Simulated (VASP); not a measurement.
Input of a VASP 6.6.1 run:

INCAR

```
ALGO = Normal
EDIFF = 1E-6
ENCUT = 520
GGA = PE
ISIF = 2
ISMEAR = 0
LASPH = True
LCHARG = True
LELF = True
LREAL = False
LVHAR = True
LWAVE = False
NBANDS = 66
NELM = 100
PREC = Accurate
SIGMA = 0.1
```

Contents of KPOINTS:

```
k-points
0
Gamma
  6 6 1
```

Contents of POSCAR:

```
Zn5CdS6
1.0
    3.8939095497      0.0000000000      0.0000000000
   -1.9469547749      3.3722245901      0.0000000000
    0.0000000000      0.0000000000     19.2746380145
Zn Cd S
5 1 6
Direct
    0.3333333333      0.6666666667     -0.0040955854
    0.3333333333      0.6666666667      0.6709625990
    0.6666666667      0.3333333333      0.1579800228
    0.6666666667      0.3333333333      0.5085468573
    0.6666666667      0.3333333333      0.8334226641
    0.3333333333      0.6666666667      0.3362747562
    0.3333333333      0.6666666667      0.1183670476
    0.3333333333      0.6666666667      0.4683841578
    0.3333333333      0.6666666667      0.7934209079
    0.6666666667      0.3333333333      0.2798828199
    0.6666666667      0.3333333333      0.6309839000
    0.6666666667      0.3333333333      0.9558698529
```

Potentials or basis: VASP PAW PBE potentials, release 64 (Zn, Cd, S).

Run with:

```sh
$ cat potpaw_PBE.64/Zn/POTCAR potpaw_PBE.64/Cd/POTCAR potpaw_PBE.64/S/POTCAR > POTCAR
$ mpirun -np 1 vasp_std > vasp.out
```

Estimate the largest force.

0.035 eV/Å.

Predict the pressure.

0.2 GPa.

Predict the band gap on the k mesh.

1.58 eV.

Forces on the atoms (eV/Å):
```
Zn   0.000  0.000  0.004
Zn   0.000  0.000  0.000
Zn   0.000  0.000  0.002
Zn   0.000  0.000 -0.001
Zn   0.000  0.000  0.001
Cd   0.000  0.000 -0.003
S    0.000  0.000 -0.004
S    0.000  0.000  0.035
S    0.000  0.000 -0.002
S    0.000  0.000 -0.031
S    0.000  0.000  0.000
S    0.000  0.000 -0.001
```

Run time: the PBE single point behind this (12 atoms in its input) took 3 min of wall time on one MPI rank of Intel Xeon Platinum 8375C (Ice Lake). The host was shared with other jobs.
